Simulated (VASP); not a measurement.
MoSe2, 3 atoms in the cell. The cell holds a slab with vacuum, 3 atoms: a = 3.244 Å, b = 3.244 Å, c = 26.623 Å, α = 90.00°, β = 90.00°, γ = 120.00°. 

| Property | Result |
| --- | --- |
| Program | VASP 6.6.1 |
| Task | single point |
| Functional | LDA |
| Potentials or basis | VASP PAW LDA potentials, release 64 (Se, Mo_sv) |
| Cutoff | 400 eV |
| k mesh | 12 × 12 × 1 |
| Occupations | gaussian, width 0.02 eV |
| Spin | no spin polarisation |
| Dipole correction | yes |
| Further INCAR settings | ALGO = Normal; EDIFF = 1e-06; NBANDS = 20; NELMDL = -8 |

Potentials or basis: VASP PAW LDA potentials, release 64 (Se, Mo_sv).

Launch:

```bash
$ cat potpaw_LDA.64/Se/POTCAR potpaw_LDA.64/Mo_sv/POTCAR > POTCAR
$ mpirun -np 1 vasp_std > vasp.out
```

Hardware: 1 thread of Intel Xeon 8481C, on a shared host.

How long does it take, and how much memory?

Wall time 2.2 min on 1 thread of Intel Xeon 8481C, on a shared host, peak memory 0.26 GiB. Counts: scf iterations 25, k points 19.
